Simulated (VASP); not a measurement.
Set up this calculation in VASP 6.6.1, as the native input.

| Item | Value |
| --- | --- |
| Task | single point |
| Functional | PBE |
| Potentials or basis | VASP PAW PBE potentials, release 64 (Tm_3, I), 4f in core |
| Cutoff | 500 eV |
| k mesh | 4 × 4 × 4 |
| Occupations | gaussian, width 0.2 eV |
| Spin | no spin polarisation |
| Dipole correction | no |
| Further INCAR settings | ALGO = Normal; EDIFF = 1e-06; NBANDS = 26 |

The structure of TmI4 lies in POSCAR:

```
TmI4
1.0
   -5.3833085049      5.3833085049      1.8604787720
    5.3833085049     -5.3833085049      1.8604787720
    5.3833085049      5.3833085049     -1.8604787720
Tm I
1 4
Direct
    0.0000000000      0.0000000000      0.0000000000
    0.2692351148      0.4518219690      0.7210570838
    0.7307648852      0.5481780310      0.2789429162
    0.4518219690      0.7307648852      0.1825868542
    0.5481780310      0.2692351148      0.8174131458
```

The cell was generated, and may not be a known phase.

These files were run (other wordings do the same):

INCAR

```
SYSTEM = TmI4
PREC     = Accurate       ! precision mode
ENCUT    = 500            ! plane-wave cutoff, eV
EDIFF    = 1E-6           ! SCF threshold, eV
ISMEAR   = 0              ! smearing method
SIGMA    = 0.2            ! smearing width, eV
LREAL    = .False.        ! projectors in reciprocal space
LASPH    = .True.         ! aspherical terms in the spheres
NELM     = 200            ! most SCF steps
ALGO     = Normal         ! electronic algorithm
ISIF     = 2              ! what is computed and relaxed
LWAVE    = .False.        ! write WAVECAR
LCHARG   = .False.        ! write CHGCAR
GGA      = PE             ! functional
NBANDS   = 26             ! bands
GGA_COMPAT= .False.      
LMAXMIX  = 6              ! l up to which the mixer works
```

KPOINTS

```
regular mesh
0
Gamma
  4 4 4
  0 0 0
```

Potentials or basis: VASP PAW PBE potentials, release 64 (Tm_3, I), 4f in core.

The run is started by

```console
$ cat potpaw_PBE.64/Tm_3/POTCAR potpaw_PBE.64/I/POTCAR > POTCAR
$ mpirun -np 1 vasp_std > vasp.out
```

Results of the run:

* Pressure: 0.7 GPa
* Largest force: 0.089 eV/Å
* Band gap on the k mesh: zero (an odd number of electrons rules out a gap without spin polarisation)

Caveat: the k points lie up to 0.45 Å⁻¹ apart, too coarse for converged energies and pressures of a metal; spin-orbit coupling is left out, which moves the levels of the heavy elements; this functional lacks dispersion, which binds layers or chains, so the pressure and a relaxed spacing across them are unreliable; the 4f electrons are frozen in the core, so they carry no moment and show no levels; an odd number of electrons without spin polarisation forces a metal; a magnetic or distorted state may lie lower; the run has no spin polarisation.

Run time: 110 s on 1 thread of Intel(R) Xeon(R) Platinum 8488C (Sapphire Rapids) (shared host), peak memory 0.48 GiB.
